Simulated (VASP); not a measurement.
Set up this calculation in VASP 6.6.1, as the native input.

```
Task                   : relaxation of cell and atoms
Functional             : PBEsol
Potentials or basis    : VASP PAW PBE potentials, release 64 (Hf_pv)
Cutoff                 : 500 eV
k mesh                 : 18 × 18 × 18
Occupations            : gaussian, width 0.1 eV
Spin                   : no spin polarisation
Target pressure        : 12 GPa
Dipole correction      : no
Further INCAR settings : ALGO = Normal; EDIFF = 1e-07; IBRION = 2; EDIFFG = -0.004; NSW = 70; ISIF = 3
```

The structure of Hf lies in POSCAR:

```
Hf
1.0
   -1.6294530902      1.6294530902      1.6294530902
    1.6294530902     -1.6294530902      1.6294530902
    1.6294530902      1.6294530902     -1.6294530902
Hf
1
Direct
    0.0000000000      0.0000000000      0.0000000000
```

This isn't the form of Hf at room conditions, which is hcp.

The input as run:

INCAR

```
SYSTEM = Hf
  PREC = Accurate
  ENCUT = 500
  EDIFF = 1E-7
  ISMEAR = 0
  SIGMA = 0.1
  LREAL = .FALSE.
  LASPH = .TRUE.
  NELM = 120
  ALGO = Normal
  ISIF = 3
  LWAVE = .FALSE.
  LCHARG = .FALSE.
  GGA = PS
  IBRION = 2
  NSW = 70
  EDIFFG = -0.004
  PSTRESS = 120.0
  GGA_COMPAT = .FALSE.
  NELMIN = 4
```

KPOINTS

```
regular mesh
0
G
  18 18 18
  0 0 0
```

Potentials or basis: VASP PAW PBE potentials, release 64 (Hf_pv).

Run with:

```bash
$ cat potpaw_PBE.64/Hf_pv/POTCAR > POTCAR
$ mpirun -np 1 vasp_std > vasp.out
```

It gave:

```
Relaxed volume                                             : 19.27 Å³/atom
Relaxed cell                                               : a = 2.925 Å, b = 2.925 Å, c = 2.925 Å, α = 109.47°, β = 109.47°, γ = 109.47°
Space group after relaxing (to 0.1 Å)                      : Im-3m (No. 229)
Energy change on relaxing (the run minimises the enthalpy) : -247.8 meV/atom
Ionic steps                                                : 16
Pressure after relaxing                                    : 12.0 GPa
Band gap on the k mesh                                     : zero (bands 5 and 6 overlap by 2.42 eV)
```

Caveat: the cell is relaxed towards a set pressure, so the run minimises the enthalpy, not the energy; the PAW data sets were made with another functional, which shifts forces and pressure a little; spin-orbit coupling is left out, which moves the levels of the heavy elements.

Run time: 82 s on 1 thread of Intel Xeon 8481C (shared host), peak memory 0.18 GiB.
